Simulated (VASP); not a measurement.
The system is SiS2.

```
CELL_PARAMETERS angstrom
-2.77961 2.77961 4.33698
2.77961 -2.77961 4.33698
2.77961 2.77961 -4.33698
ATOMIC_POSITIONS crystal
S 0.65799 0.62500 0.53299
S 0.37500 0.90799 0.03299
S 0.87500 0.34201 0.96701
S 0.09201 0.12500 0.46701
Si 0.00000 0.00000 0.00000
Si 0.75000 0.25000 0.50000
```

Base run:

- Program: VASP 6.6.1
- Functional: r2SCAN
- Potentials or basis: VASP PAW PBE potentials, release 64 (S, Si)
- Cutoff: 550 eV
- k mesh: 6 × 6 × 6
- Occupations: gaussian, width 0.01 eV
- Spin: no spin polarisation

Its results: band gap on the k mesh 3.57 eV (least direct gap 3.72 eV); pressure 0.0 GPa.

**Question.** After a change of settings the same cell gave: band gap on the k mesh 3.01 eV (least direct gap 3.16 eV); pressure -1.8 GPa. Which change was it?
A. functional from r2SCAN to LDA; potentials or basis from VASP PAW PBE potentials, release 64 (S, Si) to VASP PAW LDA potentials, release 64 (S, Si); cutoff from 550 eV to 500 eV
B. functional from r2SCAN to PBEsol; cutoff from 550 eV to 500 eV; occupations from gaussian, width 0.01 eV to fermi-dirac, width 0.02 eV
C. functional from r2SCAN to PBEsol; cutoff from 550 eV to 500 eV; k mesh from 6 × 6 × 6 to 4 × 4 × 4

**Answer.** A.

Caveats: the PAW data sets were made with another functional, which shifts forces and pressure a little (at least some runs).

Wall time of the runs with 6 atoms in the input: PBEsol single point (2 runs), 90 s to 3.7 min each; LDA single point, 3.1 min; r2SCAN single point, 16 min. They ran on one MPI rank of Intel Xeon 8259CL. Launch command: `mpirun -np 1 vasp_std > vasp.out`. Each time covers all that its run computed. The hosts were shared with other jobs, which can slow a run.
